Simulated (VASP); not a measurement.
Write the native input for VASP 6.6.1 that does the following.

| Item | Value |
| --- | --- |
| Task | single point |
| Functional | PBE |
| Potentials or basis | VASP PAW PBE potentials, release 64 (Sn_d) |
| Cutoff | 520 eV |
| k mesh | 14 × 14 × 14 |
| Occupations | fermi-dirac, width 0.1 eV |
| Spin | no spin polarisation |
| Dipole correction | no |
| Further INCAR settings | ALGO = Normal; EDIFF = 1e-06; NBANDS = 21 |

The structure of Sn lies in POSCAR:

```
Sn
1.0
    0.0000000000      3.3289000152      3.3289000152
    3.3289000152      0.0000000000      3.3289000152
    3.3289000152      3.3289000152      0.0000000000
Sn
2
Direct
    0.5000000000      0.5000000000      0.5000000000
    0.7500000000      0.7500000000      0.7500000000
```

This isn't the form of Sn at room conditions, which is tetragonal (white tin).

These files were run (other wordings do the same):

INCAR

```
  PREC = Accurate
  ENCUT = 520
  EDIFF = 1E-6
  ISMEAR = -1
  SIGMA = 0.1
  LREAL = F
  LASPH = T
  NELM = 80
  ALGO = Normal
  ISIF = 2
  LWAVE = F
  LCHARG = T
  GGA = PE
  LELF = T
  LVHAR = T
  NBANDS = 21
```

KPOINTS

```
Automatic mesh
0
Gamma
  14 14 14
```

Potentials or basis: VASP PAW PBE potentials, release 64 (Sn_d).

The run is started by

```sh
$ cat potpaw_PBE.64/Sn_d/POTCAR > POTCAR
$ mpirun -np 1 vasp_std > vasp.out
```

It gave:

| Quantity | Value |
| --- | --- |
| Pressure | -0.1 GPa |
| Band gap on the k mesh | zero (bands 14 and 15 overlap by 0.23 eV) |

Caveat: spin-orbit coupling is left out, which moves the levels of the heavy elements.

Run time: 120 s on 1 thread of AMD EPYC 7R13 Processor (Zen 3), on a shared host, peak memory 0.25 GiB.
